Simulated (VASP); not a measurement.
Here is a VASP 6.6.1 calculation.

INCAR

```
ALGO = Normal ; EDIFF = 1E-8
ENCUT = 520 ; GGA = PE
ISIF = 2 ; ISMEAR = -1
LASPH = True ; LCHARG = False
LEFG = True ; LREAL = False
LWAVE = False ; NBANDS = 8
NELM = 60 ; PREC = Accurate
SIGMA = 0.03
```

KPOINTS

```
k-points
0
Gamma
  13 13 13
```

Contents of POSCAR:

```
As
1.0
    2.6740598527      0.0000000000      0.0000000000
    0.0000000000      2.6740598527      0.0000000000
    0.0000000000      0.0000000000      2.6740598527
As
1
Direct
    0.0000000000      0.0000000000      0.0000000000
```

Potentials or basis: VASP PAW PBE potentials, release 64 (As).

Run with:

```bash
$ cat potpaw_PBE.64/As/POTCAR > POTCAR
$ mpirun -np 1 vasp_std > vasp.out
```

Predict the pressure.

6.0 GPa.

Caveat: without QUAD_EFG the Cq values of the log hold for a quadrupole moment of 1 mb, not for the nuclei.

Time and hardware: the VASP run behind this took 8 s of wall time on one MPI rank of AMD EPYC 7R43 (Zen 3). The host was shared with other jobs, which can slow a run.
